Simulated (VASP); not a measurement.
Here is a VASP 6.6.1 calculation.

File POSCAR:

```
NiNF3
1.0
    3.9288000000      0.0000000000      0.0000000000
    0.0000000000      3.9288000000      0.0000000000
    0.0000000000      0.0000000000      3.9288000000
Ni N F
1 1 3
Direct
    0.5000000000      0.5000000000      0.5000000000
    0.0000000000      0.0000000000      0.0000000000
    0.0000000000      0.5000000000      0.5000000000
    0.5000000000      0.5000000000      0.0000000000
    0.5000000000      0.0000000000      0.5000000000
```

File INCAR.step1:

```
SYSTEM = NiNF3
PREC = Accurate
ENCUT = 520
ISMEAR = -1
SIGMA = 0.2
LREAL = .False.
LASPH = .True.
NELM = 150
ISPIN = 2
MAGMOM = 1 0 0 0 0
LMAXMIX = 4
NBANDS = 30
GGA = PE
ALGO = Normal
EDIFF = 1E-4
LWAVE = .True.
LCHARG = .False.
```

INCAR.step2

```
SYSTEM = NiNF3
PREC = Accurate
ENCUT = 520
EDIFF = 1E-7
ISMEAR = -1
SIGMA = 0.2
LREAL = .False.
LASPH = .True.
NELM = 150
ALGO = Normal
ISIF = 2
LWAVE = .False.
LCHARG = .False.
ISPIN = 2
MAGMOM = 1 0 0 0 0
LORBIT = 11
LMAXMIX = 4
METAGGA = R2SCAN
LMIXTAU = .True.
IVDW = 12
VDW_S6 = 1.0
VDW_S8 = 0.78981345
VDW_A1 = 0.49484001
VDW_A2 = 5.73083694
NBANDS = 30
ISTART = 1
```

The input KPOINTS:

```
Automatic mesh
0
Gamma
  6 6 6
  0 0 0
```

Potentials or basis: VASP PAW PBE potentials, release 64 (Ni, N, F).

Launch:

```console
$ cat potpaw_PBE.64/Ni/POTCAR potpaw_PBE.64/N/POTCAR potpaw_PBE.64/F/POTCAR > POTCAR
$ cp INCAR.step1 INCAR
$ mpirun -np 1 vasp_std > vasp.out
$ cp INCAR.step2 INCAR
$ mpirun -np 1 vasp_std > vasp.out
```

**Question.** What does it give for the dispersion energy per atom?

**Answer.** -0.049 eV.

**Question.** What does it give for the net moment?

**Answer.** 2.08 μB per cell.

**Question.** Estimate the site moments.

**Answer.** Ni +1.81; N +0.00; F +0.09 μB.

**Question.** What does it give for the pressure?

**Answer.** -8.0 GPa.

Caveat: the cell stands under tension; the PAW data sets were made with another functional, which shifts forces and pressure a little; a cell with one magnetic atom can't hold antiferromagnetic order, which such compounds often take.

The r2SCAN+D3(BJ) single point behind this (5 atoms in its input) took 5.3 min of wall time on one MPI rank of Intel Xeon Platinum 8488C (Sapphire Rapids). The host was shared, so the time is rough.
